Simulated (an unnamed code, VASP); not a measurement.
This is a calculation of AgI for the unnamed code.

File input.yaml:

```yaml
crystal:
  lattice:
    - [4.5591937027, 0.0, 0.0]
    - [-2.2795968513, 3.9483775673, 0.0]
    - [0.0, 0.0, 7.4695286806]
  atoms:
    - { symbol: I, position: [0.3333333333, 0.6666666667, 0.5] }
    - { symbol: I, position: [0.6666666667, 0.3333333333, 0.0] }
    - { symbol: Ag, position: [0.3333333333, 0.6666666667, 0.13] }
    - { symbol: Ag, position: [0.6666666667, 0.3333333333, 0.63] }
hamiltonian:
  xc: pbe
  pseudopotentials: { kind: paw }
kpoints:
  mp_grid: { grid: [7, 7, 4] }
scf:
  occupations: { method: fermi_dirac, width: 0.05 }
output:
  forces: true
  stress: true
  eigenvalues: true
```

Potentials or basis: unnamed-code PAW.

Command:

```console
$ dft run input.yaml --threads 2 --pin off --max-ram 5632MiB --backend cpu --events-out ev --progress --plain --runs-dir out
```

Question: Set up the same calculation for VASP 6.6.1. Potentials there: VASP PAW PBE potentials, release 64 (I, Ag).

Answer: As run (the cutoff follows the program's own potentials):

Contents of INCAR:

```
SYSTEM = AgI
ALGO     = Normal         ! electronic algorithm
EDIFF    = 1E-6           ! SCF threshold, eV
ENCUT    = 500            ! plane-wave cutoff, eV
GGA      = PE             ! functional
GGA_COMPAT= .FALSE.      
ISIF     = 2              ! what is computed and relaxed
ISMEAR   = -1             ! smearing method
LASPH    = .TRUE.         ! aspherical terms in the spheres
LCHARG   = .FALSE.        ! write CHGCAR
LREAL    = .FALSE.        ! projectors in reciprocal space
LWAVE    = .FALSE.        ! write WAVECAR
NBANDS   = 26             ! bands
NELM     = 120            ! most SCF steps
PREC     = Accurate       ! precision mode
SIGMA    = 0.05           ! smearing width, eV
```

The input KPOINTS:

```
k-points
0
G
  7 7 4
  0 0 0
```

Contents of POSCAR:

```
AgI
1.0
    4.5591937027      0.0000000000      0.0000000000
   -2.2795968513      3.9483775673      0.0000000000
    0.0000000000      0.0000000000      7.4695286806
I Ag
2 2
Direct
    0.3333333333      0.6666666667      0.5000000000
    0.6666666667      0.3333333333      0.0000000000
    0.3333333333      0.6666666667      0.1300000000
    0.6666666667      0.3333333333      0.6300000000
```

Potentials or basis: VASP PAW PBE potentials, release 64 (I, Ag).

The run is started by

```console
$ cat potpaw_PBE.64/I/POTCAR potpaw_PBE.64/Ag/POTCAR > POTCAR
$ mpirun -np 1 vasp_std > vasp.out
```

Both were run:

|  | VASP | unnamed code | unnamed code less VASP |
| --- | --- | --- | --- |
| gap on the k mesh at the Fermi level (eV) | 1.38 | 1.38 | -0.003 |
| least direct gap on the mesh (eV) | 1.38 | 1.38 | -0.003 |
| pressure (GPa) | 2.5 | 2.6 | +0.07 |
| traceless stress, the component that is largest in VASP (GPa) | 0.47 | 0.48 | +0.005 |
| rms of the force components (eV/Å) | 0.051 | 0.051 | +0.0005 |

Atom by atom the forces differ by 0.000 eV/Å (rms over components). VASP's potentials hold 36 valence electrons a cell and the unnamed code's 72, so a difference there can come from the potentials and not from the codes.

Neither program's run includes spin-orbit coupling. Noted on the unnamed code's run: odd divisions of the mesh miss points on the zone boundary, where band edges often lie, so the gap on the mesh can be too wide.

Cost of the runs:

|  | unnamed code | VASP |
| --- | --- | --- |
| wall time | 7.1 s | not given |
| run on | 2 threads | 1 core |
| processor | Intel Xeon at 2.7 GHz | Intel Xeon 8259CL |
| launch command | `dft run input.yaml --threads 2 --pin off --max-ram 5632MiB --backend cpu --events-out ev --progress --plain --runs-dir out` | `mpirun -np 1 vasp_std > vasp.out` |

Each time is that of a single run on a host shared with other jobs, which can slow it. A time includes anything else that the run computed. The unnamed code was a development build. These times show the scale of the cost.
